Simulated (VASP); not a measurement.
# HfIBr in VASP: relaxation of the atoms with PBE+D3(BJ)

Aim: the relaxation of the atoms of HfIBr with PBE+D3(BJ).

Program: VASP 6.6.1. These are calculated values, not measurements. Logs are shortened: lines on timing, memory, paths and dates and some standing lists are left out, and cuts for length are marked.

## (1) The cell of the first run

The cell holds a slab with vacuum, 3 atoms: a = 3.716 Å, b = 3.584 Å, c = 32.000 Å, α = 90.00°, β = 90.00°, γ = 121.22°.

## (2) Relaxation of the atoms, PBE+D3(BJ) (strain along x +0.050)

Input file INCAR:

```
SYSTEM = HfIBr
PREC = Accurate ; ENCUT = 520
EDIFF = 1E-6 ; ISMEAR = 0
SIGMA = 0.1 ; LREAL = .False.
LASPH = .True. ; NELM = 100
ALGO = Normal ; ISIF = 2
LWAVE = .False. ; LCHARG = .False.
LDIPOL = .True. ; IDIPOL = 3
DIPOL = 0.5 0.5 0.500 ; GGA = PE
IVDW = 12 ; IBRION = 2
NSW = 60 ; EDIFFG = -0.01
```

Input file KPOINTS:

```
regular mesh
0
Gamma
  15 15 1
  0 0 0
```

Input file POSCAR:

```
HfIBr
1.0
    3.7160459222      0.0000000000      0.0000000000
   -1.8580229611      3.0649430193      0.0000000000
    0.0000000000      0.0000000000     32.0000000000
Hf Br I
1 1 1
Direct
    0.0000000000      0.0000000000      0.5019604540
    0.3333333333      0.6666666667      0.5607787293
    0.6666666667      0.3333333333      0.4372608166
```

Potentials or basis: VASP PAW PBE potentials, release 64 (Hf_pv, Br, I).

Run with:

```
cat potpaw_PBE.64/Hf_pv/POTCAR potpaw_PBE.64/Br/POTCAR potpaw_PBE.64/I/POTCAR > POTCAR
mpirun -np 1 vasp_std > vasp.out
```

OUTCAR:

```text
SYSTEM = HfIBr
   PREC = Accurate
   ENCUT = 520
   EDIFF = 1E-6
   ISMEAR = 0
   LREAL = .False.
   LASPH = .True.
   NELM = 100
   ISIF = 2
   GGA = PE
   IVDW = 12
   IBRION = 2
   NSW = 60
   EDIFFG = -0.01
 IVDW          = 12

 ion  position               nearest neighbor table
   1  0.000  0.000  0.502-   2 2.78   2 2.84   2 2.84   3 2.91   3 2.96   3 2.96
   2  0.333  0.667  0.561-   1 2.78   1 2.84   1 2.84
   3  0.667  0.333  0.437-   1 2.91   1 2.96   1 2.96

  Warning from LATTYP: Monoclinic adjustment (A1->A3, A2->A1, A3->A2)!
  LATTYP: Found a base centered orthorhombic cell.
 ALAT       =     3.7160459222
 B/A-ratio  =     1.6495721977
 C/A-ratio  =     8.6113037002

  Lattice vectors:

 A1 = (   1.8580229611,  -3.0649430193,   0.0000000000)
 A2 = (   1.8580229611,   3.0649430193,   0.0000000000)
 A3 = (   0.0000000000,   0.0000000000,  32.0000000000)

Analysis of symmetry for initial positions (statically):
=====================================================================
 Subroutine PRICEL returns:
 Original cell was already a primitive cell.

 Routine SETGRP: Setting up the symmetry group for a
 base centered orthorhombic supercell.

 Subroutine GETGRP returns: Found  2 space group operations
 (whereof  2 operations were pure point group operations)
 out of a pool of  8 trial point group operations.

The static configuration has the point symmetry C_1h.

Analysis of symmetry for dynamics (positions and initial velocities):
=====================================================================
 Subroutine PRICEL returns:
 Original cell was already a primitive cell.

 Routine SETGRP: Setting up the symmetry group for a
 base centered orthorhombic supercell.

 Subroutine GETGRP returns: Found  2 space group operations
 (whereof  2 operations were pure point group operations)
 out of a pool of  8 trial point group operations.

The dynamic configuration has the point symmetry C_1h.

 Subroutine INISYM returns: Found  2 space group operations
 (whereof  2 operations are pure point group operations),
 and found     1 'primitive' translations

----------------------------------------------------------------------------------------

                                     Primitive cell

  volume of cell :     364.4630

  direct lattice vectors                    reciprocal lattice vectors
     3.716045922  0.000000000  0.000000000     0.269103241  0.163135170  0.000000000
    -1.858022961  3.064943019  0.000000000     0.000000000  0.326270340  0.000000000
     0.000000000  0.000000000 32.000000000     0.000000000  0.000000000  0.031250000

  length of vectors
     3.716045922  3.584149137 32.000000000     0.314689748  0.326270340  0.031250000

  position of ions in fractional coordinates (direct lattice)
     0.000000000  0.000000000  0.501960454
     0.333333333  0.666666667  0.560778729
     0.666666667  0.333333333  0.437260817

  ion indices of the primitive-cell ions
   primitive index   ion index
                 1           1
                 2           2
                 3           3

----------------------------------------------------------------------------------------

 KPOINTS: regular mesh

Automatic generation of k-mesh.
 Grid dimensions read from file:
 generate k-points for:   15   15    1

 Generating k-lattice:

  Cartesian coordinates                     Fractional coordinates (reciprocal lattice)
     0.017940216  0.010875678  0.000000000     0.066666667  0.000000000  0.000000000
     0.000000000  0.021751356  0.000000000     0.000000000  0.066666667  0.000000000
     0.000000000  0.000000000  0.031250000     0.000000000  0.000000000  1.000000000

  Length of vectors
     0.020979317  0.021751356  0.031250000

  Shift w.r.t. Gamma in fractional coordinates (k-lattice)
     0.000000000  0.000000000  0.000000000

 Subroutine IBZKPT returns following result:
 ===========================================

 Found     64 irreducible k-points:

 Following reciprocal coordinates:
            Coordinates               Weight
  0.000000  0.000000  0.000000      1.000000
  0.066667  0.000000  0.000000      4.000000
  0.133333 -0.000000  0.000000      4.000000
  0.200000  0.000000  0.000000      4.000000
  0.266667 -0.000000  0.000000      4.000000
  0.333333 -0.000000  0.000000      4.000000
[... 16 lines left out ...]
  0.000000  0.133333  0.000000      2.000000
  0.066667  0.133333  0.000000      4.000000
 [... further k-points ...]
   k-points           NKPTS =     64   k-points in BZ     NKDIM =     64   number of bands    NBANDS=     16
   number of dos      NEDOS =    301   number of ions     NIONS =      3
   total plane-waves  NPLWV = 188160
   dimension x,y,z NGX =    28 NGY =   28 NGZ =  240
   dimension x,y,z NGXF=    56 NGYF=   56 NGZF=  480
   ions per type =               1   1   1
   NGX,Y,Z   is equivalent  to a cutoff of  12.53, 12.99, 12.47 a.u.
   NGXF,Y,Z  is equivalent  to a cutoff of  25.05, 25.97, 24.94 a.u.
 SYSTEM =  HfIBr
   PREC   = accura    normal or accurate (medium, high low for compatibility)
   ISTART =      0    job   : 0-new  1-cont  2-samecut
   ICHARG =      2    charge: 1-file 2-atom 10-const
   ISPIN  =      1    spin polarized calculation?
   LNONCOLLINEAR =      F non collinear calculations
   LSORBIT =      F    spin-orbit coupling
   LASPH  =      T    aspherical Exc in radial PAW
   ENCUT  =  520.0 eV  38.22 Ry    6.18 a.u.   6.91  6.66 59.50*2*pi/ulx,y,z
   NELM   =    100;   NELMIN=  2; NELMDL= -5     # of ELM steps
   EDIFF  = 0.1E-05   stopping-criterion for ELM
   LREAL  =      F    real-space projection
   EDIFFG = -.1E-01   stopping-criterion for IOM
   NSW    =     60    number of steps for IOM
   IBRION =      2    ionic relax: 0-MD 1-quasi-New 2-CG
   NFREE  =      1    steps in history (QN), initial steepest desc. (CG)
   ISIF   =      2    stress and relaxation
   ISYM   =      2    0-nonsym 1-usesym 2-fastsym
   POTIM  = 0.5000    time-step for ionic-motion
   TEBEG  =    0.0;   TEEND  =   0.0 temperature during run
   PSTRESS=    0.0 pullay stress
   NELECT =      24.0000    total number of electrons
   NUPDOWN=      -1.0000    fix difference up-down
   EMIN   =  10.00;   EMAX   =-10.00  energy-range for DOS
   EFERMI =   0.00;   METHOD = LEGACY
   ISMEAR =     0;   SIGMA  =   0.10  broadening in eV -4-tet -1-fermi 0-gaus
   EFERMI_NEDOS =   21; number of points for ismear=-14 and -15
   IALGO  =     38    algorithm
   IMIX   =      4    mixing-type and parameters
     AMIX     =   0.40;   BMIX     =  1.00
     AMIX_MAG =   1.60;   BMIX_MAG =  1.00
  volume/ion in A,a.u.               =     121.49       819.84
  Fermi-wavevector in a.u.,A,eV,Ry     =   0.661090  1.249279  5.946295  0.437040
  Thomas-Fermi vector in A             =   1.733741
   LORBIT       =      0    0 simple, 1 ext, 2 COOP (PROOUT), +10 PAW based schemes
   GGA     = PE    functional components
   LHFCALC =     F    Hartree Fock is set to
   AEXX    =    0.0000 exact exchange contribution
   IVDW    =    12    specifies the selected vdW correction
   LEPSILON=     F    determine dielectric tensor
   LRPA    =     F    only Hartree local field effects (RPA)
 conjugate gradient relaxation of ions
 non-spin polarized calculation
 Gauss-broadening in eV      SIGMA  =   0.10
  energy-cutoff  :      520.00
  volume of cell :      364.46
 maximum number of plane-waves:      9885
   NGX = 13   NGY = 13   NGZ =119

--------------------------------------- Ionic step        1  -------------------------------------------

 number of electron      23.9999998 magnetization

 Free energy of the ion-electron system (eV)
  ---------------------------------------------------
  ext. energy  EPLUGINS =         0.00000000
  ---------------------------------------------------
  free energy    TOTEN  =       -15.29833032 eV

  energy without entropy =      -15.28930874  energy(sigma->0) =      -15.29381953

------------------------ aborting loop because EDIFF is reached ----------------------------------------

 Edisp (eV)   -0.80563

 E8    (eV) :    -0.3944

  FORCE on cell =-STRESS in cart. coord.  units (eV):
  Direction    XX          YY          ZZ          XY          YZ          ZX
  --------------------------------------------------------------------------------------
  -------------------------------------------------------------------------------------
  Total      -2.89945    -0.81213    -1.12190     0.00000     0.43334     0.00000
  in kB     -12.74596    -3.57012    -4.93185     0.00000     1.90495     0.00000
  external pressure =       -7.08 kB  Pullay stress =        0.00 kB
[... 188 lines left out ...]
--------------------------------------- Ionic step        6  -------------------------------------------

 number of electron      24.0000000 magnetization

------------------------ aborting loop because EDIFF is reached ----------------------------------------

 vacuum level on the upper side and lower side of the slab       (xc-potential included)        -0.025        -0.281

 Edisp (eV)   -0.81515

 E8    (eV) :    -0.3993

  FORCE on cell =-STRESS in cart. coord.  units (eV):
  Direction    XX          YY          ZZ          XY          YZ          ZX
  --------------------------------------------------------------------------------------
  -------------------------------------------------------------------------------------
  Total      -2.25975    -0.42166     0.05991     0.00000     0.13962     0.00000
  in kB      -9.93383    -1.85363     0.26338     0.00000     0.61375     0.00000
  external pressure =       -3.84 kB  Pullay stress =        0.00 kB
[... 104 lines left out ...]
  energy  without entropy=      -16.1122602782  energy(sigma->0) =      -16.11706968

--------------------------------------- Ionic step        9  -------------------------------------------

 number of electron      24.0000001 magnetization

 dipolmoment           0.000000      0.000000      0.017974 electrons x Angstroem

 Free energy of the ion-electron system (eV)
  ---------------------------------------------------
  ext. energy  EPLUGINS =         0.00000000
  ---------------------------------------------------
  free energy    TOTEN  =       -15.30719288 eV

  energy without entropy =      -15.29756770  energy(sigma->0) =      -15.30238029

 E-fermi :  -1.2854     XC(G=0):  -2.5134

 val. band max:       -1.2982349312   @ k =   0.2667   0.3333   0.0000
 cond. band min:      -1.2798391818   @ k =   0.1333   0.1333   0.0000
 fundamental gap:      0.0183957494
 Fermi energy:        -1.2854246863

 k-point     1 :       0.0000    0.0000    0.0000
  band No.  band energies     occupation
      1     -33.2946      2.00000
      2     -33.1963      2.00000
      3     -33.1222      2.00000
      4     -18.6989      2.00000
      5     -16.6684      2.00000
      6      -8.4877      2.00000
[... 8 lines left out ...]
     15       0.3827      0.00000
     16       0.8061      0.00000
[... 420 lines left out ...]
  band No.  band energies     occupation
      1     -33.2835      2.00000
      2     -33.2163      2.00000
      3     -33.1672      2.00000
      4     -18.5395      2.00000
      5     -16.3981      2.00000
      6      -8.0662      2.00000
[... 8 lines left out ...]
     15       0.5540      0.00000
     16       0.8674      0.00000

 [... further k-points ...]

------------------------ aborting loop because EDIFF is reached ----------------------------------------

 vacuum level on the upper side and lower side of the slab       (xc-potential included)         0.131        -0.152

 Edisp (eV)   -0.81472

 E8    (eV) :    -0.3990

  FORCE on cell =-STRESS in cart. coord.  units (eV):
  Direction    XX          YY          ZZ          XY          YZ          ZX
  --------------------------------------------------------------------------------------
  -------------------------------------------------------------------------------------
  Total      -2.23744    -0.49992    -0.00178     0.00000     0.00750     0.00000
  in kB      -9.83578    -2.19764    -0.00783     0.00000     0.03297     0.00000
  external pressure =       -4.01 kB  Pullay stress =        0.00 kB
[... 18 lines left out ...]
  FREE ENERGIE OF THE ION-ELECTRON SYSTEM (eV)
  ---------------------------------------------------
  free  energy   TOTEN  =       -16.1219175755 eV

  energy  without entropy=      -16.1122924003  energy(sigma->0) =      -16.11710499

 reached required accuracy - stopping structural energy minimisation

 vacuum level on the upper side and lower side of the slab         2.273         1.987
```

Run time: 17 min. Hardware: 1 thread of Intel Xeon 6975P-C (Granite Rapids), shared host; peak memory 0.86 GiB.

What came out:

| Property | Result |
| --- | --- |
| Free energy | -16.1219 eV |
| Energy gained by relaxing | 6.0 meV/atom |
| Ionic steps | 9 |
| Largest force after relaxing | 0.004 eV/Å |
| Band gap on the k mesh | zero (bands 12 and 13 overlap by 0.43 eV) |
| Dispersion energy per atom | -0.272 eV |

Forces in eV/Å, atoms in the order of the input:
```
Hf   0.000  0.004  0.000
Br   0.000 -0.001  0.001
I    0.000 -0.003 -0.001
```

Step by step:
| step | energy change (eV) | largest force (eV/Å) | pressure (GPa) |
| --- | --- | --- | --- |
| 1 | 0.0000 | 0.3202 | -0.71 |
| 2 | -0.0078 | 0.2294 | -0.62 |
| 3 | -0.0164 | 0.0924 | -0.42 |
| 4 | -0.0166 | 0.0816 | -0.39 |
| 5 | -0.0174 | 0.0583 | -0.38 |
| 6 | -0.0175 | 0.0606 | -0.38 |
| 7 | -0.0179 | 0.0223 | -0.39 |
| 8 | -0.0179 | 0.0198 | -0.40 |
| 9 | -0.0180 | 0.0039 | -0.40 |

Final structure:
```
CELL_PARAMETERS angstrom
3.71605 0.00000 0.00000
-1.85802 3.06494 0.00000
0.00000 0.00000 32.00000
ATOMIC_POSITIONS crystal
Hf 0.00016 0.00031 0.50194
Br 0.33899 0.67799 0.55928
I 0.66085 0.32170 0.43878
```

Caveat: the cell differs from its parent crystal (strain along x +0.050); spin-orbit coupling is left out, which moves the levels of the heavy elements.
